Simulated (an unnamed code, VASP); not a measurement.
## Two plane-wave programs on Tl

```
Tl
1.0
    -3.91513    3.87915    1.58639
     3.87915   -3.91513    1.58639
     2.14736    2.14736   -1.65227
Tl
2
Direct
  0.99880 0.00120 0.00000
  0.75120 0.24880 0.50000
```

Alike in both runs: task single point; functional PBEsol; k mesh 13 × 13 × 11; occupations fermi-dirac, width 0.1 eV; no spin polarisation.

|  | VASP | unnamed code |
| --- | --- | --- |
| version | VASP 6.6.1 | unnamed code |
| potentials or method | VASP PAW PBE potentials, release 64 (Tl_d) | plane waves (420 eV) with PAW, scalar-relativistic |
| plane-wave cutoff (eV) | 520 | 420 |
| valence electrons in the cell | 26 | 26 |

```tsv
	VASP	unnamed code	unnamed code less VASP
pressure (GPa)	3.7	3.8	+0.08
traceless stress, the component that is largest in VASP (GPa)	0.57	0.57	0.000
```

VASP's potentials were made for PBE, not for PBEsol, and the unnamed code warns of the same on its side.

Spin-orbit coupling is off throughout.

Time and hardware:

- unnamed code: 16 s of wall time on 2 threads of an Arm Neoverse V1.

Each run was timed once on a shared host, so it is rough. A run may also have computed things that aren't shown. The unnamed code was a development build. These times show the scale of the cost.
